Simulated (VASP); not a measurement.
# PbS (Fm-3m) in VASP: further runs

Runs on PbS. Level: PBE+D3(BJ). Tasks: single point.

All numbers are computed with VASP 6.6.1; they aren't measurements. Logs are shortened: lines on timing, memory, paths and dates and some standing lists are left out, and cuts for length are marked.

## Step 1: The cell of the first run

It takes space group Fm-3m (No. 225, cubic). The conventional cell has a = 5.876 Å, b = 5.876 Å, c = 5.876 Å, α = 90.00°, β = 90.00°, γ = 90.00°. Within 3.9 Å of Pb (site symmetry m-3m) lie 6 S at 2.94 Å. S (site symmetry m-3m) has 6 Pb at 2.94 Å within 3.9 Å.

## Step 2: Single point, PBE+D3(BJ) (25.36 Å³/atom)

INCAR

```
PREC = Accurate ; ENCUT = 500
EDIFF = 1E-6 ; ISMEAR = 0
SIGMA = 0.02 ; LREAL = F
LASPH = T ; NELM = 120
ALGO = Normal ; ISIF = 2
LWAVE = F ; LCHARG = F
GGA = PE ; IVDW = 12
NBANDS = 17 ; GGA_COMPAT = F
```

KPOINTS

```
regular mesh
0
Gamma
  10 10 10
```

POSCAR

```
PbS
1.0
    0.0000000000      2.9379472330      2.9379472330
    2.9379472330      0.0000000000      2.9379472330
    2.9379472330      2.9379472330      0.0000000000
Pb S
1 1
Direct
    0.0000000000      0.0000000000      0.0000000000
    0.5000000000      0.5000000000      0.5000000000
```

Potentials or basis: VASP PAW PBE potentials, release 64 (Pb_d, S).

On the command line:

```sh
cat potpaw_PBE.64/Pb_d/POTCAR potpaw_PBE.64/S/POTCAR > POTCAR
mpirun -np 1 vasp_std > vasp.out
```

OUTCAR:

```text
PREC = Accurate
   ENCUT = 500
   EDIFF = 1E-6
   ISMEAR = 0
   LREAL = F
   LASPH = T
   NELM = 120
   ISIF = 2
   GGA = PE
   IVDW = 12
 IVDW          = 12

 ion  position               nearest neighbor table
   1  0.000  0.000  0.000-   2 2.94   2 2.94   2 2.94   2 2.94   2 2.94   2 2.94
   2  0.500  0.500  0.500-   1 2.94   1 2.94   1 2.94   1 2.94   1 2.94   1 2.94

  LATTYP: Found a face centered cubic cell.
 ALAT       =     5.8758944660

  Lattice vectors:

 A1 = (   0.0000000000,   2.9379472330,   2.9379472330)
 A2 = (   2.9379472330,   0.0000000000,   2.9379472330)
 A3 = (   2.9379472330,   2.9379472330,   0.0000000000)

Analysis of symmetry for initial positions (statically):
=====================================================================
 Subroutine PRICEL returns:
 Original cell was already a primitive cell.

 Routine SETGRP: Setting up the symmetry group for a
 face centered cubic supercell.

 Subroutine GETGRP returns: Found 48 space group operations
 (whereof 48 operations were pure point group operations)
 out of a pool of 48 trial point group operations.

The static configuration has the point symmetry O_h .

Analysis of symmetry for dynamics (positions and initial velocities):
=====================================================================
 Subroutine PRICEL returns:
 Original cell was already a primitive cell.

 Routine SETGRP: Setting up the symmetry group for a
 face centered cubic supercell.

 Subroutine GETGRP returns: Found 48 space group operations
 (whereof 48 operations were pure point group operations)
 out of a pool of 48 trial point group operations.

The dynamic configuration has the point symmetry O_h .

 Subroutine INISYM returns: Found 48 space group operations
 (whereof 48 operations are pure point group operations),
 and found     1 'primitive' translations

----------------------------------------------------------------------------------------

                                     Primitive cell

  volume of cell :      50.7180

  direct lattice vectors                    reciprocal lattice vectors
     0.000000000  2.937947233  2.937947233    -0.170186855  0.170186855  0.170186855
     2.937947233  0.000000000  2.937947233     0.170186855 -0.170186855  0.170186855
     2.937947233  2.937947233  0.000000000     0.170186855  0.170186855 -0.170186855

  length of vectors
     4.154884822  4.154884822  4.154884822     0.294772280  0.294772280  0.294772280

  position of ions in fractional coordinates (direct lattice)
     0.000000000  0.000000000  0.000000000
     0.500000000  0.500000000  0.500000000

  ion indices of the primitive-cell ions
   primitive index   ion index
                 1           1
                 2           2

----------------------------------------------------------------------------------------

 KPOINTS: regular mesh

Automatic generation of k-mesh.
 Grid dimensions read from file:
 generate k-points for:   10   10   10

 Generating k-lattice:

  Cartesian coordinates                     Fractional coordinates (reciprocal lattice)
    -0.017018686  0.017018686  0.017018686     0.100000000  0.000000000  0.000000000
     0.017018686 -0.017018686  0.017018686     0.000000000  0.100000000  0.000000000
     0.017018686  0.017018686 -0.017018686     0.000000000  0.000000000  0.100000000

  Length of vectors
     0.029477228  0.029477228  0.029477228

  Shift w.r.t. Gamma in fractional coordinates (k-lattice)
     0.000000000  0.000000000  0.000000000

 Subroutine IBZKPT returns following result:
 ===========================================

 Found     47 irreducible k-points:

 Following reciprocal coordinates:
            Coordinates               Weight
  0.000000  0.000000  0.000000      1.000000
  0.100000  0.000000  0.000000      8.000000
  0.200000  0.000000  0.000000      8.000000
  0.300000  0.000000  0.000000      8.000000
  0.400000  0.000000  0.000000      8.000000
  0.500000  0.000000  0.000000      4.000000
[... 16 lines left out ...]
  0.300000  0.300000  0.000000      6.000000
  0.400000  0.300000  0.000000     24.000000
 [... further k-points ...]
   k-points           NKPTS =     47   k-points in BZ     NKDIM =     47   number of bands    NBANDS=     17
   number of dos      NEDOS =    301   number of ions     NIONS =      2
   total plane-waves  NPLWV =  27000
   dimension x,y,z NGX =    30 NGY =   30 NGZ =   30
   dimension x,y,z NGXF=    60 NGYF=   60 NGZF=   60
   ions per type =               1   1
   NGX,Y,Z   is equivalent  to a cutoff of  12.00, 12.00, 12.00 a.u.
   NGXF,Y,Z  is equivalent  to a cutoff of  24.01, 24.01, 24.01 a.u.
 SYSTEM =  unknown system
   PREC   = accura    normal or accurate (medium, high low for compatibility)
   ISTART =      0    job   : 0-new  1-cont  2-samecut
   ICHARG =      2    charge: 1-file 2-atom 10-const
   ISPIN  =      1    spin polarized calculation?
   LNONCOLLINEAR =      F non collinear calculations
   LSORBIT =      F    spin-orbit coupling
   LASPH  =      T    aspherical Exc in radial PAW
   ENCUT  =  500.0 eV  36.75 Ry    6.06 a.u.   7.58  7.58  7.58*2*pi/ulx,y,z
   NELM   =    120;   NELMIN=  2; NELMDL= -5     # of ELM steps
   EDIFF  = 0.1E-05   stopping-criterion for ELM
   LREAL  =      F    real-space projection
   EDIFFG = 0.1E-04   stopping-criterion for IOM
   NSW    =      0    number of steps for IOM
   IBRION =     -1    ionic relax: 0-MD 1-quasi-New 2-CG
   NFREE  =      0    steps in history (QN), initial steepest desc. (CG)
   ISIF   =      2    stress and relaxation
   ISYM   =      2    0-nonsym 1-usesym 2-fastsym
   POTIM  = 0.5000    time-step for ionic-motion
   TEBEG  =    0.0;   TEEND  =   0.0 temperature during run
   PSTRESS=    0.0 pullay stress
   NELECT =      20.0000    total number of electrons
   NUPDOWN=      -1.0000    fix difference up-down
   EMIN   =  10.00;   EMAX   =-10.00  energy-range for DOS
   EFERMI =   0.00;   METHOD = LEGACY
   ISMEAR =     0;   SIGMA  =   0.02  broadening in eV -4-tet -1-fermi 0-gaus
   EFERMI_NEDOS =   21; number of points for ismear=-14 and -15
   IALGO  =     38    algorithm
   IMIX   =      4    mixing-type and parameters
     AMIX     =   0.40;   BMIX     =  1.00
     AMIX_MAG =   1.60;   BMIX_MAG =  1.00
  volume/ion in A,a.u.               =      25.36       171.13
  Fermi-wavevector in a.u.,A,eV,Ry     =   1.200506  2.268627 19.608901  1.441214
  Thomas-Fermi vector in A             =   2.336340
   LORBIT       =      0    0 simple, 1 ext, 2 COOP (PROOUT), +10 PAW based schemes
   GGA     = PE    functional components
   LHFCALC =     F    Hartree Fock is set to
   AEXX    =    0.0000 exact exchange contribution
   IVDW    =    12    specifies the selected vdW correction
   LEPSILON=     F    determine dielectric tensor
   LRPA    =     F    only Hartree local field effects (RPA)
 non-spin polarized calculation
 Gauss-broadening in eV      SIGMA  =   0.02
  energy-cutoff  :      500.00
  volume of cell :       50.72
 maximum number of plane-waves:      1308
   NGX = 15   NGY = 15   NGZ = 15

 number of electron      20.0000002 magnetization

 Free energy of the ion-electron system (eV)
  ---------------------------------------------------
  ext. energy  EPLUGINS =         0.00000000
  ---------------------------------------------------
  free energy    TOTEN  =        -8.72696973 eV

  energy without entropy =       -8.72696973  energy(sigma->0) =       -8.72696973

 E-fermi :   6.3446     XC(G=0):  -9.8158

 val. band max:        6.2365941551   @ k =   0.5000   0.0000   0.0000
 cond. band min:       6.4915363956   @ k =   0.5000   0.0000   0.0000
 fundamental gap:      0.2549422405
 Fermi energy:         6.3445856525

 k-point     1 :       0.0000    0.0000    0.0000
  band No.  band energies     occupation
      1     -10.6726      2.00000
      2     -10.6726      2.00000
      3     -10.6726      2.00000
      4     -10.6569      2.00000
      5     -10.6569      2.00000
      6      -7.6570      2.00000
[... 9 lines left out ...]
     16      12.8567      0.00000
     17      14.7731      0.00000

 k-point     2 :       0.1000    0.0000    0.0000
  band No.  band energies     occupation
      1     -10.6722      2.00000
      2     -10.6702      2.00000
      3     -10.6702      2.00000
      4     -10.6579      2.00000
      5     -10.6579      2.00000
      6      -7.5674      2.00000
[... 9 lines left out ...]
     16      13.1208      0.00000
     17      15.6453      0.00000

 k-point     3 :       0.2000    0.0000    0.0000
  band No.  band energies     occupation
      1     -10.6736      2.00000
      2     -10.6736      2.00000
      3     -10.6713      2.00000
      4     -10.6506      2.00000
      5     -10.6506      2.00000
      6      -7.3099      2.00000
[... 9 lines left out ...]
     16      13.7051      0.00000
     17      17.3025      0.00000

 k-point     4 :       0.3000    0.0000    0.0000
  band No.  band energies     occupation
      1     -10.6832      2.00000
      2     -10.6832      2.00000
      3     -10.6704      2.00000
      4     -10.6359      2.00000
      5     -10.6359      2.00000
      6      -6.9276      2.00000
[... 9 lines left out ...]
     16      14.5610      0.00000
     17      18.7494      0.00000
[... 343 lines left out ...]
      1     -10.6917      2.00000
      2     -10.6773      2.00000
      3     -10.6658      2.00000
      4     -10.6477      2.00000
      5     -10.6353      2.00000
      6      -6.7856      2.00000
[... 9 lines left out ...]
     16      16.1271      0.00000
     17      16.4756      0.00000

 k-point    23 :       0.3000    0.3000    0.0000
  band No.  band energies     occupation
      1     -10.7559      2.00000
      2     -10.6915      2.00000
      3     -10.6382      2.00000
      4     -10.6290      2.00000
      5     -10.6290      2.00000
      6      -6.6395      2.00000
[... 9 lines left out ...]
     16      16.9089      0.00000
     17      17.1103      0.00000

 k-point    24 :       0.4000    0.3000    0.0000
  band No.  band energies     occupation
      1     -10.7797      2.00000
      2     -10.6916      2.00000
      3     -10.6411      2.00000
      4     -10.6219      2.00000
      5     -10.6168      2.00000
      6      -6.3248      2.00000
[... 9 lines left out ...]
     16      17.3052      0.00000
     17      17.8427      0.00000

 [... further k-points ...]

------------------------ aborting loop because EDIFF is reached ----------------------------------------

 Edisp (eV)   -0.71454

 E8    (eV) :    -0.3215

  FORCE on cell =-STRESS in cart. coord.  units (eV):
  Direction    XX          YY          ZZ          XY          YZ          ZX
  --------------------------------------------------------------------------------------
  -------------------------------------------------------------------------------------
  Total       0.54931     0.54931     0.54931     0.00000    -0.00000    -0.00000
  in kB      17.35280    17.35280    17.35280     0.00000    -0.00000    -0.00000
  external pressure =       17.35 kB  Pullay stress =        0.00 kB

 VOLUME and BASIS-vectors are now :
 -----------------------------------------------------------------------------
  energy-cutoff  :      500.00
  volume of cell :       50.72
      direct lattice vectors                 reciprocal lattice vectors
     0.000000000  2.937947233  2.937947233    -0.170186855  0.170186855  0.170186855
     2.937947233  0.000000000  2.937947233     0.170186855 -0.170186855  0.170186855
     2.937947233  2.937947233  0.000000000     0.170186855  0.170186855 -0.170186855

 POSITION                                       TOTAL-FORCE (eV/Angst)
 -----------------------------------------------------------------------------------
      0.00000      0.00000      0.00000         0.000000     -0.000000      0.000000
      2.93795      2.93795      2.93795        -0.000000      0.000000     -0.000000
 -----------------------------------------------------------------------------------
    total drift:                               -0.000000      0.000000      0.000000

  FREE ENERGIE OF THE ION-ELECTRON SYSTEM (eV)
  ---------------------------------------------------
  free  energy   TOTEN  =        -9.4415057837 eV

  energy  without entropy=       -9.4415057837  energy(sigma->0) =       -9.44150578
```

Run time: 36 s. Hardware: 1 thread of Intel Xeon (Emerald Rapids), shared host; peak memory 0.2 GiB.

What came out:

```
Free energy                : -9.4415 eV
Pressure                   : 1.7 GPa
Band gap on the k mesh     : 0.25 eV
Dispersion energy per atom : -0.357 eV
```

Levels at points of the mesh, in eV from the valence-band top:
| k point | band 6 | band 7 | band 8 | band 9 | band 10 | band 11 | band 12 | band 13 | band 14 | band 15 |
| --- | --- | --- | --- | --- | --- | --- | --- | --- | --- | --- |
| (0.00, 0.00, 0.00) | -13.89 | -6.02 | -2.35 | -2.35 | -2.35 | 5.26 | 5.26 | 5.26 | 6.62 | 6.62 |
| (0.50, 0.00, 0.00) | -12.58 | -9.06 | -1.94 | -1.94 | 0.00 | 0.25 | 1.86 | 1.86 | 8.66 | 10.04 |
| (0.50, 0.50, 0.00) | -12.10 | -7.28 | -5.48 | -3.67 | -3.67 | 3.70 | 5.64 | 5.76 | 5.76 | 11.16 |

Caveat: spin-orbit coupling is left out, which moves the levels of the heavy elements. A k mesh can miss the band edges.

## Step 3: Single point, PBE+D3(BJ)

This run uses another cell than the first one, of 26.14 Å³/atom.

INCAR

```
SYSTEM = PbS
PREC = Accurate
ENCUT = 500
EDIFF = 1E-6
ISMEAR = 0
SIGMA = 0.02
LREAL = .False.
LASPH = .True.
NELM = 120
ALGO = Normal
ISIF = 2
LWAVE = .False.
LCHARG = .False.
GGA = PE
IVDW = 12
NBANDS = 17
GGA_COMPAT = .False.
```

KPOINTS

```
Automatic mesh
0
Gamma
  10 10 10
  0 0 0
```

POSCAR

```
PbS
1.0
    0.0000000000      2.9679283571      2.9679283571
    2.9679283571      0.0000000000      2.9679283571
    2.9679283571      2.9679283571      0.0000000000
Pb S
1 1
Direct
    0.0000000000      0.0000000000      0.0000000000
    0.5000000000      0.5000000000      0.5000000000
```

Potentials or basis: VASP PAW PBE potentials, release 64 (Pb_d, S).

On the command line:

```sh
cat potpaw_PBE.64/Pb_d/POTCAR potpaw_PBE.64/S/POTCAR > POTCAR
mpirun -np 1 vasp_std > vasp.out
```

Wall time 22 s (1 thread of Intel Xeon 8481C, shared host); peak memory 0.21 GiB.

The run converged. Its results:

| Property | Result |
| --- | --- |
| Free energy | -9.4499 eV |
| Pressure | -0.1 GPa |
| Band gap on the k mesh | 0.37 eV |
| Dispersion energy per atom | -0.346 eV |

Levels at points of the mesh, in eV from the valence-band top:
```tsv
k point	band 7	band 8	band 9	band 10	band 11	band 12	band 13	band 14
(0.00, 0.00, 0.00)	-6.04	-2.16	-2.16	-2.16	5.21	5.21	5.21	6.74
(0.50, 0.00, 0.00)	-8.83	-1.77	-1.77	0.00	0.37	1.97	1.97	8.66
(0.50, 0.50, 0.00)	-7.20	-5.18	-3.43	-3.43	3.87	5.57	5.68	5.68
```

Caveat: spin-orbit coupling is left out, which moves the levels of the heavy elements. A k mesh can miss the band edges.

[end of part 1 of 2]
